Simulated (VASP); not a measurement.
# K3Ba: single point with LDA

The system is K3Ba.

```
CELL_PARAMETERS angstrom
6.73344 0.00000 0.00000
0.00000 6.73344 0.00000
0.00000 0.00000 6.73344
ATOMIC_POSITIONS crystal
K 0.00000 0.50000 0.50000
K 0.50000 0.00000 0.50000
K 0.50000 0.50000 0.00000
Ba 0.00000 0.00000 0.00000
```

```yaml
Program: VASP 6.6.1
Task: single point
Functional: LDA
Potentials_or_basis: VASP PAW LDA potentials, release 64 (K_sv, Ba_sv)
Cutoff: 500 eV
k_mesh: 4 × 4 × 4
Occupations: fermi-dirac, width 0.1 eV
Spin: no spin polarisation
```

- Pressure: -0.8 GPa
- Band gap on the k mesh: zero (an odd number of electrons rules out a gap without spin polarisation)

Levels at points of the mesh, in eV from the Fermi level:
```
           k point  band 15  band 16  band 17  band 18  band 19  band 20  band 21  band 22
(0.00, 0.00, 0.00)   -14.98   -14.98    -2.26     0.06     0.06     0.95     0.97     0.97
(0.50, 0.00, 0.00)   -14.99   -14.99    -1.46    -1.11     0.35     0.73     0.73     1.11
(0.50, 0.50, 0.00)   -14.99   -14.99    -0.71    -0.52    -0.30    -0.30     0.85     0.85
(0.50, 0.50, 0.50)   -14.98   -14.98    -0.19    -0.19    -0.19    -0.09     0.58     0.58
```

It took 43 s on 1 thread of Intel(R) Xeon(R) Processor (Emerald Rapids) (shared host), peak memory 0.3 GiB.

Caveat: spin-orbit coupling is left out, which moves the levels of the heavy elements.
